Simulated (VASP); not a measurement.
# BAs in VASP: single point with PBE+D3(BJ)

Aim: the single point of BAs with PBE+D3(BJ).

Program: VASP 6.6.1. These are calculated values, not measurements. Logs are shortened: lines on timing, memory, paths and dates and some standing lists are left out, and cuts for length are marked.

## 1. The cell of the first run

The cell holds a slab with vacuum, 2 atoms: a = 3.260 Å, b = 3.260 Å, c = 22.780 Å, α = 90.00°, β = 90.00°, γ = 120.00°.

## 2. Single point, PBE+D3(BJ)

Input file INCAR:

```
PREC     = Accurate       # precision mode
ENCUT    = 420            # plane-wave cutoff, eV
EDIFF    = 1E-6           # SCF threshold, eV
ISMEAR   = 0              # smearing method
SIGMA    = 0.04           # smearing width, eV
LREAL    = False          # projectors in reciprocal space
LASPH    = True           # aspherical terms in the spheres
NELM     = 120            # most SCF steps
ALGO     = Normal         # electronic algorithm
ISIF     = 2              # what is computed and relaxed
LWAVE    = False          # write WAVECAR
LCHARG   = False          # write CHGCAR
LDIPOL   = True         
IDIPOL   = 3            
DIPOL    = 0.5 0.5 0.331
GGA      = PE             # functional
IVDW     = 12             # dispersion correction
NBANDS   = 11             # bands
GGA_COMPAT= False        
NELMDL   = -8
```

Input file KPOINTS:

```
Automatic mesh
0
Gamma
  12 12 1
```

Input file POSCAR:

```
BAs
1.0
    3.2603121739      0.0000000000      0.0000000000
   -1.6301560870      2.8235131669      0.0000000000
    0.0000000000      0.0000000000     22.7800000000
B As
1 1
Direct
    0.3333333333      0.6666666667      0.3307217744
    0.6666666667      0.3333333333      0.3318222710
```

Potentials or basis: VASP PAW PBE potentials, release 64 (B, As).

On the command line:

```
$ cat potpaw_PBE.64/B/POTCAR potpaw_PBE.64/As/POTCAR > POTCAR
$ mpirun -np 1 vasp_std > vasp.out
```

OUTCAR:

```text
PREC = Accurate
   ENCUT = 420
   EDIFF = 1E-6
   ISMEAR = 0
   LREAL = False
   LASPH = True
   NELM = 120
   ISIF = 2
   GGA = PE
   IVDW = 12
   NELMDL = -8
 IVDW          = 12

 ion  position               nearest neighbor table
   1  0.333  0.667  0.331-   2 1.88   2 1.88   2 1.88
   2  0.667  0.333  0.332-   1 1.88   1 1.88   1 1.88

  LATTYP: Found a hexagonal cell.
 ALAT       =     3.2603121739
 C/A-ratio  =     6.9870609883

  Lattice vectors:

 A1 = (   3.2603121739,   0.0000000000,   0.0000000000)
 A2 = (  -1.6301560870,   2.8235131669,   0.0000000000)
 A3 = (   0.0000000000,   0.0000000000,  22.7800000000)

Analysis of symmetry for initial positions (statically):
=====================================================================
 Subroutine PRICEL returns:
 Original cell was already a primitive cell.

 Routine SETGRP: Setting up the symmetry group for a
 hexagonal supercell.

 Subroutine GETGRP returns: Found  6 space group operations
 (whereof  6 operations were pure point group operations)
 out of a pool of 24 trial point group operations.

The static configuration has the point symmetry C_3v.

Analysis of symmetry for dynamics (positions and initial velocities):
=====================================================================
 Subroutine PRICEL returns:
 Original cell was already a primitive cell.

 Routine SETGRP: Setting up the symmetry group for a
 hexagonal supercell.

 Subroutine GETGRP returns: Found  6 space group operations
 (whereof  6 operations were pure point group operations)
 out of a pool of 24 trial point group operations.

The dynamic configuration has the point symmetry C_3v.

 Subroutine INISYM returns: Found  6 space group operations
 (whereof  6 operations are pure point group operations),
 and found     1 'primitive' translations

----------------------------------------------------------------------------------------

                                     Primitive cell

  volume of cell :     209.7021

  direct lattice vectors                    reciprocal lattice vectors
     3.260312174  0.000000000  0.000000000     0.306719095  0.177084352  0.000000000
    -1.630156087  2.823513167  0.000000000     0.000000000  0.354168704  0.000000000
     0.000000000  0.000000000 22.780000000     0.000000000  0.000000000  0.043898156

  length of vectors
     3.260312174  3.260312174 22.780000000     0.354168704  0.354168704  0.043898156

  position of ions in fractional coordinates (direct lattice)
     0.333333333  0.666666667  0.330721774
     0.666666667  0.333333333  0.331822271

  ion indices of the primitive-cell ions
   primitive index   ion index
                 1           1
                 2           2

----------------------------------------------------------------------------------------

 KPOINTS: Automatic mesh

Automatic generation of k-mesh.
 Grid dimensions read from file:
 generate k-points for:   12   12    1

 Generating k-lattice:

  Cartesian coordinates                     Fractional coordinates (reciprocal lattice)
     0.025559925  0.014757029  0.000000000     0.083333333  0.000000000  0.000000000
     0.000000000  0.029514059  0.000000000     0.000000000  0.083333333  0.000000000
     0.000000000  0.000000000  0.043898156     0.000000000  0.000000000  1.000000000

  Length of vectors
     0.029514059  0.029514059  0.043898156

  Shift w.r.t. Gamma in fractional coordinates (k-lattice)
     0.000000000  0.000000000  0.000000000

 Subroutine IBZKPT returns following result:
 ===========================================

 Found     19 irreducible k-points:

 Following reciprocal coordinates:
            Coordinates               Weight
  0.000000  0.000000  0.000000      1.000000
  0.083333 -0.000000  0.000000      6.000000
  0.166667  0.000000  0.000000      6.000000
  0.250000  0.000000  0.000000      6.000000
  0.333333 -0.000000  0.000000      6.000000
  0.416667  0.000000  0.000000      6.000000
[... 11 lines left out ...]
  0.333333  0.250000  0.000000     12.000000
  0.333333  0.333333  0.000000      2.000000
   k-points           NKPTS =     19   k-points in BZ     NKDIM =     19   number of bands    NBANDS=     11
   number of dos      NEDOS =    301   number of ions     NIONS =      2
   total plane-waves  NPLWV =  92160
   dimension x,y,z NGX =    24 NGY =   24 NGZ =  160
   dimension x,y,z NGXF=    48 NGYF=   48 NGZF=  320
   ions per type =               1   1
   NGX,Y,Z   is equivalent  to a cutoff of  12.24, 12.24, 11.68 a.u.
   NGXF,Y,Z  is equivalent  to a cutoff of  24.48, 24.48, 23.35 a.u.
 SYSTEM =  unknown system
   PREC   = accura    normal or accurate (medium, high low for compatibility)
   ISTART =      0    job   : 0-new  1-cont  2-samecut
   ICHARG =      2    charge: 1-file 2-atom 10-const
   ISPIN  =      1    spin polarized calculation?
   LNONCOLLINEAR =      F non collinear calculations
   LSORBIT =      F    spin-orbit coupling
   LASPH  =      T    aspherical Exc in radial PAW
   ENCUT  =  420.0 eV  30.87 Ry    5.56 a.u.   5.45  5.45 38.07*2*pi/ulx,y,z
   NELM   =    120;   NELMIN=  2; NELMDL= -8     # of ELM steps
   EDIFF  = 0.1E-05   stopping-criterion for ELM
   LREAL  =      F    real-space projection
   EDIFFG = 0.1E-04   stopping-criterion for IOM
   NSW    =      0    number of steps for IOM
   IBRION =     -1    ionic relax: 0-MD 1-quasi-New 2-CG
   NFREE  =      0    steps in history (QN), initial steepest desc. (CG)
   ISIF   =      2    stress and relaxation
   ISYM   =      2    0-nonsym 1-usesym 2-fastsym
   POTIM  = 0.5000    time-step for ionic-motion
   TEBEG  =    0.0;   TEEND  =   0.0 temperature during run
   PSTRESS=    0.0 pullay stress
   NELECT =       8.0000    total number of electrons
   NUPDOWN=      -1.0000    fix difference up-down
   EMIN   =  10.00;   EMAX   =-10.00  energy-range for DOS
   EFERMI =   0.00;   METHOD = LEGACY
   ISMEAR =     0;   SIGMA  =   0.04  broadening in eV -4-tet -1-fermi 0-gaus
   EFERMI_NEDOS =   21; number of points for ismear=-14 and -15
   IALGO  =     38    algorithm
   IMIX   =      4    mixing-type and parameters
     AMIX     =   0.40;   BMIX     =  1.00
     AMIX_MAG =   1.60;   BMIX_MAG =  1.00
  volume/ion in A,a.u.               =     104.85       707.57
  Fermi-wavevector in a.u.,A,eV,Ry     =   0.551109  1.041444  4.132372  0.303721
  Thomas-Fermi vector in A             =   1.582969
   LORBIT       =      0    0 simple, 1 ext, 2 COOP (PROOUT), +10 PAW based schemes
   GGA     = PE    functional components
   LHFCALC =     F    Hartree Fock is set to
   AEXX    =    0.0000 exact exchange contribution
   IVDW    =    12    specifies the selected vdW correction
   LEPSILON=     F    determine dielectric tensor
   LRPA    =     F    only Hartree local field effects (RPA)
 non-spin polarized calculation
 Gauss-broadening in eV      SIGMA  =   0.04
  energy-cutoff  :      420.00
  volume of cell :      209.70
 maximum number of plane-waves:      4193
 NGX is ok and might be reduce to    24
   NGX = 11   NGY = 11   NGZ = 77

 number of electron       8.0000000 magnetization

 dipolmoment           0.000000      0.000000     -0.001432 electrons x Angstroem

 Free energy of the ion-electron system (eV)
  ---------------------------------------------------
  ext. energy  EPLUGINS =         0.00000000
  ---------------------------------------------------
  free energy    TOTEN  =       -10.47630220 eV

  energy without entropy =      -10.47630220  energy(sigma->0) =      -10.47630220

 E-fermi :  -3.1605     XC(G=0):  -1.9371

 val. band max:       -3.3588562324   @ k =   0.3333   0.3333   0.0000
 cond. band min:      -2.7008285808   @ k =   0.3333   0.3333   0.0000
 fundamental gap:      0.6580276516
 Fermi energy:        -3.1604949233

 k-point     1 :       0.0000    0.0000    0.0000
  band No.  band energies     occupation
      1     -17.7862      2.00000
      2      -7.7778      2.00000
      3      -4.7805      2.00000
      4      -4.7805      2.00000
      5       0.0486      0.00000
      6       1.0917      0.00000
      7       1.4284      0.00000
      8       1.8082      0.00000
      9       1.8559      0.00000
     10       1.8559      0.00000
     11       2.1223      0.00000

 k-point     2 :       0.0833   -0.0000    0.0000
  band No.  band energies     occupation
      1     -17.6806      2.00000
      2      -7.6581      2.00000
      3      -5.4181      2.00000
      4      -5.0216      2.00000
      5       0.1741      0.00000
      6       1.2192      0.00000
      7       1.4115      0.00000
      8       1.5661      0.00000
      9       2.2496      0.00000
     10       2.3244      0.00000
     11       2.4874      0.00000

 k-point     3 :       0.1667    0.0000    0.0000
  band No.  band energies     occupation
      1     -17.3666      2.00000
      2      -7.3022      2.00000
      3      -6.8571      2.00000
      4      -5.5747      2.00000
      5       0.5415      0.00000
      6       0.9062      0.00000
      7       1.5964      0.00000
      8       1.9549      0.00000
      9       2.6165      0.00000
     10       2.9207      0.00000
     11       3.3143      0.00000

 k-point     4 :       0.2500    0.0000    0.0000
  band No.  band energies     occupation
      1     -16.8561      2.00000
      2      -8.5149      2.00000
      3      -6.7214      2.00000
      4      -6.1770      2.00000
      5       0.3586      0.00000
      6       1.1844      0.00000
      7       1.6838      0.00000
      8       2.3099      0.00000
      9       2.6092      0.00000
     10       3.3062      0.00000
     11       3.5745      0.00000

 k-point     5 :       0.3333   -0.0000    0.0000
  band No.  band energies     occupation
      1     -16.1821      2.00000
      2     -10.1031      2.00000
      3      -6.6734      2.00000
      4      -5.9460      2.00000
      5      -0.0603      0.00000
      6       0.1342      0.00000
      7       2.0680      0.00000
      8       3.1572      0.00000
      9       3.5229      0.00000
     10       4.1945      0.00000
     11       4.4717      0.00000
[... 141 lines left out ...]
 k-point    16 :       0.4167    0.1667    0.0000
  band No.  band energies     occupation
      1     -14.8308      2.00000
      2     -11.7785      2.00000
      3      -8.5325      2.00000
      4      -4.1968      2.00000
      5      -2.0763      0.00000
      6       1.6527      0.00000
      7       4.0757      0.00000
      8       4.5170      0.00000
      9       5.1683      0.00000
     10       6.1119      0.00000
     11       6.4879      0.00000

 k-point    17 :       0.2500    0.2500    0.0000
  band No.  band energies     occupation
      1     -15.2439      2.00000
      2     -10.8742      2.00000
      3      -8.9104      2.00000
      4      -4.7875      2.00000
      5      -1.1947      0.00000
      6       2.8868      0.00000
      7       3.5173      0.00000
      8       3.6916      0.00000
      9       4.7895      0.00000
     10       4.9063      0.00000
     11       4.9867      0.00000

 k-point    18 :       0.3333    0.2500    0.0000
  band No.  band energies     occupation
      1     -14.6989      2.00000
      2     -11.4832      2.00000
      3      -9.4085      2.00000
      4      -3.9501      2.00000
      5      -2.1450      0.00000
      6       3.1945      0.00000
      7       3.3307      0.00000
      8       4.5950      0.00000
      9       5.6410      0.00000
     10       6.0298      0.00000
     11       6.2748      0.00000

 k-point    19 :       0.3333    0.3333    0.0000
  band No.  band energies     occupation
      1     -14.4782      2.00000
      2     -11.5183      2.00000
      3      -9.8592      2.00000
      4      -3.3589      2.00000
      5      -2.7008      0.00000
      6       2.9916      0.00000
      7       3.8362      0.00000
      8       5.4335      0.00000
      9       6.1385      0.00000
     10       6.6204      0.00000
     11       7.2239      0.00000

------------------------ aborting loop because EDIFF is reached ----------------------------------------

 vacuum level on the upper side and lower side of the slab       (xc-potential included)        -0.022         0.006

 Edisp (eV)   -0.28169

 E8    (eV) :    -0.1192

  FORCE on cell =-STRESS in cart. coord.  units (eV):
  Direction    XX          YY          ZZ          XY          YZ          ZX
  --------------------------------------------------------------------------------------
  -------------------------------------------------------------------------------------
  Total       4.11965     4.11965    -0.00693    -0.00000     0.00000    -0.00000
  in kB      31.47518    31.47518    -0.05291    -0.00000     0.00000    -0.00000
  external pressure =       20.97 kB  Pullay stress =        0.00 kB

 VOLUME and BASIS-vectors are now :
 -----------------------------------------------------------------------------
  energy-cutoff  :      420.00
  volume of cell :      209.70
      direct lattice vectors                 reciprocal lattice vectors
     3.260312174  0.000000000  0.000000000     0.306719095  0.177084352  0.000000000
    -1.630156087  2.823513167  0.000000000     0.000000000  0.354168704  0.000000000
     0.000000000  0.000000000 22.780000000     0.000000000  0.000000000  0.043898156

 POSITION                                       TOTAL-FORCE (eV/Angst)
 -----------------------------------------------------------------------------------
     -0.00000      1.88234      7.53384         0.000000     -0.000000      0.013033
      1.63016      0.94117      7.55891        -0.000000      0.000000     -0.013033
 -----------------------------------------------------------------------------------
    total drift:                                0.000000     -0.000000     -0.000004

  FREE ENERGIE OF THE ION-ELECTRON SYSTEM (eV)
  ---------------------------------------------------
  free  energy   TOTEN  =       -10.7579876912 eV

  energy  without entropy=      -10.7579876912  energy(sigma->0) =      -10.75798769

 vacuum level on the upper side and lower side of the slab         1.323         1.352
```

It took 65 s on 1 thread of Intel Xeon 8259CL, shared host; peak memory 0.28 GiB.

What came out:

```
Free energy                : -10.7580 eV
Largest force              : 0.013 eV/Å
Band gap on the k mesh     : 0.66 eV
Dispersion energy per atom : -0.141 eV
```

Forces on the atoms (eV/Å):
```
B    0.000  0.000  0.013
As   0.000  0.000 -0.013
```

Caveat: semilocal functionals underestimate gaps, and a narrow one can read as zero.
